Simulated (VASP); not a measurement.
# Ru in VASP: notebook

Runs on Ru. Level: PBEsol. Tasks: relaxation of cell and atoms, single point.

Everything below comes from runs of VASP 6.6.1. Logs are shortened: lines on timing, memory, paths and dates and some standing lists are left out, and cuts for length are marked.

### Step 1. The cell of the first run

It takes space group I4/mmm (No. 139, tetragonal). The conventional cell has a = 2.647 Å, b = 2.647 Å, c = 4.026 Å, α = 90.00°, β = 90.00°, γ = 90.00°. Ru (site symmetry 4/mmm) has 12 Ru at 2.65 to 2.75 Å within 3.5 Å.

### Step 2. Relaxation of cell and atoms, PBEsol

The input, INCAR:

```
PREC = Accurate
ENCUT = 500
EDIFF = 1E-7
ISMEAR = 0
SIGMA = 0.1
LREAL = F
LASPH = T
NELM = 120
ALGO = Normal
ISIF = 3
LWAVE = F
LCHARG = F
GGA = PS
IBRION = 2
NSW = 90
EDIFFG = -0.04
GGA_COMPAT = F
NELMIN = 4
```

The input, KPOINTS:

```
Automatic mesh
0
Gamma
  8 8 8
```

The input, POSCAR:

```
Ru
1.0
   -1.3232514313      1.3232514313      2.0131340150
    1.3232514313     -1.3232514313      2.0131340150
    1.3232514313      1.3232514313     -2.0131340150
Ru
1
Direct
    0.0000000000      0.0000000000      0.0000000000
```

Potentials or basis: VASP PAW PBE potentials, release 64 (Ru_pv).

Launch:

```bash
> cat potpaw_PBE.64/Ru_pv/POTCAR > POTCAR
> mpirun -np 1 vasp_std > vasp.out
```

OUTCAR:

```text
PREC = Accurate
   ENCUT = 500
   EDIFF = 1E-7
   ISMEAR = 0
   LREAL = F
   LASPH = T
   NELM = 120
   ISIF = 3
   GGA = PS
   IBRION = 2
   NSW = 90
   EDIFFG = -0.04
   NELMIN = 4

 ion  position               nearest neighbor table
   1  0.000  0.000  0.000-

  LATTYP: Found a body centered tetragonal cell.
 ALAT       =     2.6465028626
 C/A-ratio  =     1.5213541186

  Lattice vectors:

 A1 = (  -1.3232514313,   1.3232514313,   2.0131340150)
 A2 = (   1.3232514313,  -1.3232514313,   2.0131340150)
 A3 = (   1.3232514313,   1.3232514313,  -2.0131340150)

Analysis of symmetry for initial positions (statically):
=====================================================================
 Subroutine PRICEL returns:
 Original cell was already a primitive cell.

 Routine SETGRP: Setting up the symmetry group for a
 body centered tetragonal supercell.

 Subroutine GETGRP returns: Found 16 space group operations
 (whereof 16 operations were pure point group operations)
 out of a pool of 16 trial point group operations.

The static configuration has the point symmetry D_4h.

Analysis of symmetry for dynamics (positions and initial velocities):
=====================================================================
 Subroutine PRICEL returns:
 Original cell was already a primitive cell.

 Routine SETGRP: Setting up the symmetry group for a
 body centered tetragonal supercell.

 Subroutine GETGRP returns: Found 16 space group operations
 (whereof 16 operations were pure point group operations)
 out of a pool of 16 trial point group operations.

The dynamic configuration has the point symmetry D_4h.

 Subroutine INISYM returns: Found 16 space group operations
 (whereof 16 operations are pure point group operations),
 and found     1 'primitive' translations

----------------------------------------------------------------------------------------

                                     Primitive cell

  volume of cell :      14.0999

  direct lattice vectors                    reciprocal lattice vectors
    -1.323251431  1.323251431  2.013134015     0.000000000  0.377857139  0.248368959
     1.323251431 -1.323251431  2.013134015     0.377857139  0.000000000  0.248368959
     1.323251431  1.323251431 -2.013134015     0.377857139  0.377857139  0.000000000

  length of vectors
     2.748580954  2.748580954  2.748580954     0.452176025  0.452176025  0.534370691

  position of ions in fractional coordinates (direct lattice)
     0.000000000  0.000000000  0.000000000

  ion indices of the primitive-cell ions
   primitive index   ion index
                 1           1

----------------------------------------------------------------------------------------

 KPOINTS: Automatic mesh

Automatic generation of k-mesh.
 Grid dimensions read from file:
 generate k-points for:    8    8    8

 Generating k-lattice:

  Cartesian coordinates                     Fractional coordinates (reciprocal lattice)
     0.000000000  0.047232142  0.031046120     0.125000000  0.000000000 -0.000000000
     0.047232142  0.000000000  0.031046120     0.000000000  0.125000000 -0.000000000
     0.047232142  0.047232142  0.000000000     0.000000000  0.000000000  0.125000000

  Length of vectors
     0.056522003  0.056522003  0.066796336

  Shift w.r.t. Gamma in fractional coordinates (k-lattice)
     0.000000000  0.000000000  0.000000000

 Subroutine IBZKPT returns following result:
 ===========================================

 Found     59 irreducible k-points:

 Following reciprocal coordinates:
            Coordinates               Weight
  0.000000  0.000000  0.000000      1.000000
  0.125000  0.000000 -0.000000      8.000000
  0.250000  0.000000 -0.000000      8.000000
  0.375000  0.000000  0.000000      8.000000
  0.500000  0.000000 -0.000000      4.000000
  0.125000  0.125000 -0.000000      8.000000
[... 16 lines left out ...]
  0.250000  0.125000  0.125000     16.000000
  0.375000  0.125000  0.125000      8.000000
 [... further k-points ...]
   k-points           NKPTS =     59   k-points in BZ     NKDIM =     59   number of bands    NBANDS=     11
   number of dos      NEDOS =    301   number of ions     NIONS =      1
   total plane-waves  NPLWV =   8000
   dimension x,y,z NGX =    20 NGY =   20 NGZ =   20
   dimension x,y,z NGXF=    40 NGYF=   40 NGZF=   40
   ions per type =               1
   NGX,Y,Z   is equivalent  to a cutoff of  12.10, 12.10, 12.10 a.u.
   NGXF,Y,Z  is equivalent  to a cutoff of  24.19, 24.19, 24.19 a.u.
 SYSTEM =  unknown system
   PREC   = accura    normal or accurate (medium, high low for compatibility)
   ISTART =      0    job   : 0-new  1-cont  2-samecut
   ICHARG =      2    charge: 1-file 2-atom 10-const
   ISPIN  =      1    spin polarized calculation?
   LNONCOLLINEAR =      F non collinear calculations
   LSORBIT =      F    spin-orbit coupling
   LASPH  =      T    aspherical Exc in radial PAW
   ENCUT  =  500.0 eV  36.75 Ry    6.06 a.u.   5.01  5.01  5.01*2*pi/ulx,y,z
   NELM   =    120;   NELMIN=  4; NELMDL= -5     # of ELM steps
   EDIFF  = 0.1E-06   stopping-criterion for ELM
   LREAL  =      F    real-space projection
   EDIFFG = -.4E-01   stopping-criterion for IOM
   NSW    =     90    number of steps for IOM
   IBRION =      2    ionic relax: 0-MD 1-quasi-New 2-CG
   NFREE  =      1    steps in history (QN), initial steepest desc. (CG)
   ISIF   =      3    stress and relaxation
   ISYM   =      2    0-nonsym 1-usesym 2-fastsym
   POTIM  = 0.5000    time-step for ionic-motion
   TEBEG  =    0.0;   TEEND  =   0.0 temperature during run
   PSTRESS=    0.0 pullay stress
   NELECT =      14.0000    total number of electrons
   NUPDOWN=      -1.0000    fix difference up-down
   EMIN   =  10.00;   EMAX   =-10.00  energy-range for DOS
   EFERMI =   0.00;   METHOD = LEGACY
   ISMEAR =     0;   SIGMA  =   0.10  broadening in eV -4-tet -1-fermi 0-gaus
   EFERMI_NEDOS =   21; number of points for ismear=-14 and -15
   IALGO  =     38    algorithm
   IMIX   =      4    mixing-type and parameters
     AMIX     =   0.40;   BMIX     =  1.00
     AMIX_MAG =   1.60;   BMIX_MAG =  1.00
  volume/ion in A,a.u.               =      14.10        95.15
  Fermi-wavevector in a.u.,A,eV,Ry     =   1.633221  3.086341 36.292341  2.667412
  Thomas-Fermi vector in A             =   2.725062
   LORBIT       =      0    0 simple, 1 ext, 2 COOP (PROOUT), +10 PAW based schemes
   GGA     = PS    functional components
   LHFCALC =     F    Hartree Fock is set to
   AEXX    =    0.0000 exact exchange contribution
   IVDW    =     0    specifies the selected vdW correction
   LEPSILON=     F    determine dielectric tensor
   LRPA    =     F    only Hartree local field effects (RPA)
 conjugate gradient relaxation of ions
 non-spin polarized calculation
 Gauss-broadening in eV      SIGMA  =   0.10
  energy-cutoff  :      500.00
  volume of cell :       14.10
 maximum number of plane-waves:       369
   NGX =  9   NGY =  9   NGZ =  9

--------------------------------------- Ionic step        1  -------------------------------------------

 number of electron      13.9999996 magnetization

 Free energy of the ion-electron system (eV)
  ---------------------------------------------------
  ext. energy  EPLUGINS =         0.00000000
  ---------------------------------------------------
  free energy    TOTEN  =       -10.01693734 eV

  energy without entropy =      -10.01213837  energy(sigma->0) =      -10.01453785

------------------------ aborting loop because EDIFF is reached ----------------------------------------

  FORCE on cell =-STRESS in cart. coord.  units (eV):
  Direction    XX          YY          ZZ          XY          YZ          ZX
  --------------------------------------------------------------------------------------
  -------------------------------------------------------------------------------------
  Total       -0.8781360     -0.8781360     -2.4164322      0.0000000     -0.0000000      0.0000000
  in kB      -99.7826344    -99.7826344   -274.5792920      0.0000000     -0.0000000      0.0000000
  external PRESSURE =    -158.0481869 kB  Pullay stress =       0.0000000 kB
[... 265 lines left out ...]
  energy  without entropy=      -10.0903545244  energy(sigma->0) =      -10.09216740

--------------------------------------- Ionic step        9  -------------------------------------------

 number of electron      14.0000006 magnetization

 Free energy of the ion-electron system (eV)
  ---------------------------------------------------
  ext. energy  EPLUGINS =         0.00000000
  ---------------------------------------------------
  free energy    TOTEN  =       -10.09428663 eV

  energy without entropy =      -10.09064014  energy(sigma->0) =      -10.09246339

 E-fermi :  12.8179     XC(G=0): -14.3866

 val. band max:       12.7403673172   @ k =   0.3750   0.2500   0.1250
 cond. band min:      12.8181268211   @ k =   0.0000   0.0000   0.0000
 fundamental gap:      0.0777595039
 Fermi energy:        12.8178851673

 k-point     1 :       0.0000    0.0000    0.0000
  band No.  band energies     occupation
      1     -29.4204      2.00000
      2     -29.4204      2.00000
      3     -29.4204      2.00000
      4       4.8465      2.00000
      5      10.2827      2.00000
      6      10.2827      2.00000
      7      10.2951      2.00000
      8      12.8181      0.99727
      9      12.8331      0.82949
     10      23.3518      0.00000
     11      27.9386      0.00000
[... 309 lines left out ...]
 k-point    24 :       0.3750    0.1250    0.1250
  band No.  band energies     occupation
      1     -30.4053      2.00000
      2     -29.8750      2.00000
      3     -29.6688      2.00000
      4       7.9922      2.00000
      5       8.8960      2.00000
      6      10.7039      2.00000
      7      11.5204      2.00000
      8      14.4957      0.00000
      9      19.4229      0.00000
     10      22.7112      0.00000
     11      23.3676      0.00000

 [... further k-points ...]

------------------------ aborting loop because EDIFF is reached ----------------------------------------

  FORCE on cell =-STRESS in cart. coord.  units (eV):
  Direction    XX          YY          ZZ          XY          YZ          ZX
  --------------------------------------------------------------------------------------
  -------------------------------------------------------------------------------------
  Total       -0.0124651     -0.0124651      0.0119881      0.0000000      0.0000000      0.0000000
  in kB       -1.4971286     -1.4971286      1.4398462      0.0000000      0.0000000      0.0000000
  external PRESSURE =      -0.5181370 kB  Pullay stress =       0.0000000 kB
[... 16 lines left out ...]
  FREE ENERGIE OF THE ION-ELECTRON SYSTEM (eV)
  ---------------------------------------------------
  free  energy   TOTEN  =       -10.0942866296 eV

  energy  without entropy=      -10.0906401436  energy(sigma->0) =      -10.09246339

 reached required accuracy - stopping structural energy minimisation
```

Wall time 34 s (1 thread of Intel Xeon 6975P-C (Granite Rapids), shared host); peak memory 0.14 GiB.

Results:

```
Free energy                            : -10.0943 eV
Relaxed volume                         : 13.34 Å³/atom
Relaxed cell                           : a = 2.662 Å, b = 2.662 Å, c = 2.662 Å, α = 119.97°, β = 119.97°, γ = 90.06°
Space group after relaxing (to 0.05 Å) : Fm-3m (No. 225)
Energy gained by relaxing              : 77.3 meV/atom
Ionic steps                            : 9
Pressure after relaxing                : -0.1 GPa
Band gap on the k mesh                 : zero (band 7 reaches 15.30 eV, above the bottom of band 8 at 12.04 eV)
```

Stress tensor (GPa, compression positive):
```
-0.15  0.00  0.00
 0.00 -0.15  0.00
 0.00  0.00  0.14
```

Step by step:
```
step  energy change (eV)  largest force (eV/Å)  pressure (GPa)  volume (Å³)
   1              0.0000                0.0000          -15.80        14.10
   2              0.3199                0.0000           77.13        11.42
   3             -0.0577                0.0000            2.02        13.28
   4             -0.0578                0.0000            2.95        13.25
   5             -0.0772                0.0000           -0.77        13.37
   6             -0.0773                0.0000           -0.58        13.36
   7             -0.0773                0.0000           -0.63        13.36
   8             -0.0770                0.0000            1.44        13.28
   9             -0.0773                0.0000           -0.05        13.34
```

Final structure:
```
Ru
1.0
    -1.33148    1.33148    1.88113
     1.33148   -1.33148    1.88113
     1.33148    1.33148   -1.88113
Ru
1
Direct
  0.00000 0.00000 0.00000
```

Caveat: the k points lie up to 0.42 Å⁻¹ apart in the final cell; the PAW data sets were made with another functional, which shifts forces and pressure a little.

[end of part 1 of 2]
